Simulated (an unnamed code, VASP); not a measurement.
## Rb3Cl in VASP and in the unnamed code

```xyz
4
Lattice="-2.5586 2.5586 5.7152 2.5586 -2.5586 5.7152 2.5586 2.5586 -5.7152" Properties=species:S:1:pos:R:3 pbc="T T T"
Rb    0.0000    0.0000    5.7152
Rb    2.5586    0.0000    2.8576
Rb    0.0000    2.5586    2.8576
Cl    0.0000    0.0000    0.0000
```

Alike in both runs: task relaxation of cell and atoms; functional PBE; k mesh 6 × 6 × 6; occupations gaussian, width 0.1 eV; no spin polarisation.

|  | VASP | unnamed code |
| --- | --- | --- |
| version | VASP 6.6.1 | unnamed code |
| potentials or method | VASP PAW PBE potentials, release 64 (Rb_sv, Cl) | scalar-relativistic, plane waves, PAW |
| plane-wave cutoff (eV) | 600 | 420 |
| valence electrons in the cell | 34 | 34 |

|  | VASP | unnamed code | unnamed code less VASP |
| --- | --- | --- | --- |
| gap on the k mesh at the Fermi level, each at its own relaxed structure (eV) | none | none | - |
| relaxed volume (Å³/atom) | 60.74 | 61.24 | +0.507 |
| relaxed length of the cell vector where the two differ most in proportion (Å) | 8.320 | 8.272 | -0.0483 |

A gap of «none» marks a metal or a gap that the smearing closes.

Noted on VASP's run: the volume moved by over 15 %.

Run times:

|  | VASP | unnamed code |
| --- | --- | --- |
| wall time | not given | 27 s |
| run on | 1 core | 1 thread |
| processor | Intel Xeon 8259CL | Intel Xeon 6975P-C (Granite Rapids) |
| launch command | `mpirun -np 1 vasp_std > vasp.out` | `dft run input.yaml --threads 1 --pin off --max-ram 2560MiB --backend cpu --events-out ev --progress --plain --runs-dir out` |

Each time is that of a single run on a host shared with other jobs, which can slow it. The unnamed code's time covers its whole relaxation, of 9 steps. The unnamed code was a development build. These times show the scale of the cost.
